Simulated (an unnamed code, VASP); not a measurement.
One calculation of Al2Pt, two programs

The input INCAR:

```
ALGO = Normal
EDIFF = 1E-7
EDIFFG = -0.005
ENCUT = 500
GGA = PE
GGA_COMPAT = F
IBRION = 2
ISIF = 3
ISMEAR = -1
LASPH = T
LCHARG = F
LREAL = F
LWAVE = F
NELM = 120
NELMIN = 4
NSW = 70
PREC = Accurate
SIGMA = 0.05
```

File KPOINTS:

```
k-points
0
Gamma
  11 11 11
```

File POSCAR:

```
Al2Pt
1.0
    0.0000000000      2.9550000000      2.9550000000
    2.9550000000      0.0000000000      2.9550000000
    2.9550000000      2.9550000000      0.0000000000
Al Pt
2 1
Direct
    0.2500000000      0.2500000000      0.2500000000
    0.7500000000      0.7500000000      0.7500000000
    0.0000000000      0.0000000000      0.0000000000
```

Input for the unnamed code:

```yaml
crystal:
  lattice:
    - [0.0, 2.955, 2.955]
    - [2.955, 0.0, 2.955]
    - [2.955, 2.955, 0.0]
  atoms:
    - { symbol: Al, position: [0.25, 0.25, 0.25] }
    - { symbol: Al, position: [0.75, 0.75, 0.75] }
    - { symbol: Pt, position: [0.0, 0.0, 0.0] }
kpoints:
  mp_grid: { grid: [11, 11, 11] }
scf:
  occupations: { method: fermi_dirac, width: 0.05 }
hamiltonian:
  xc: pbe
  pseudopotentials: { kind: paw }
output:
  forces: true
  stress: true
  eigenvalues: true
relax:
  f_tol: 0.005
  max_steps: 50
  cell: {}
```

Alike in both runs: task relaxation of cell and atoms; functional PBE; k mesh 11 × 11 × 11; occupations fermi-dirac, width 0.05 eV; no spin polarisation.

|  | VASP | unnamed code |
| --- | --- | --- |
| version | VASP 6.6.1 | unnamed code |
| potentials or method | VASP PAW PBE potentials, release 64 (Al, Pt) | PAW with the unnamed code's default frozen-core files, scalar-relativistic |
| plane-wave cutoff (eV) | 500 | 420 |
| valence electrons in the cell | 16 | 24 |

VASP gave:

| Property | Result |
| --- | --- |
| relaxed volume (Å³/atom) | 17.50 |
| relaxed cell length with the largest relative difference (Å) | 4.203 |

What did the unnamed code give for the same quantities?

Relaxed volume (Å³/atom): 17.53; relaxed cell length with the largest relative difference (Å): 4.205.

VASP's potentials hold 16 valence electrons a cell and the unnamed code's 24, so a difference there can come from the potentials and not from the codes.

Neither program's run includes spin-orbit coupling.

Run times:

- unnamed code: 5.3 s of wall time on 2 threads of an Intel Xeon Platinum 8259CL (Skylake/Cascade Lake), started by `dft run input.yaml --threads 2 --pin off --max-ram 5120MiB --backend cpu --events-out ev --progress --plain --runs-dir out`.

Each run was timed once on a shared host, so it is rough. The unnamed code's time covers its whole relaxation, of 4 steps. The unnamed code was a development build. These times show the scale of the cost.
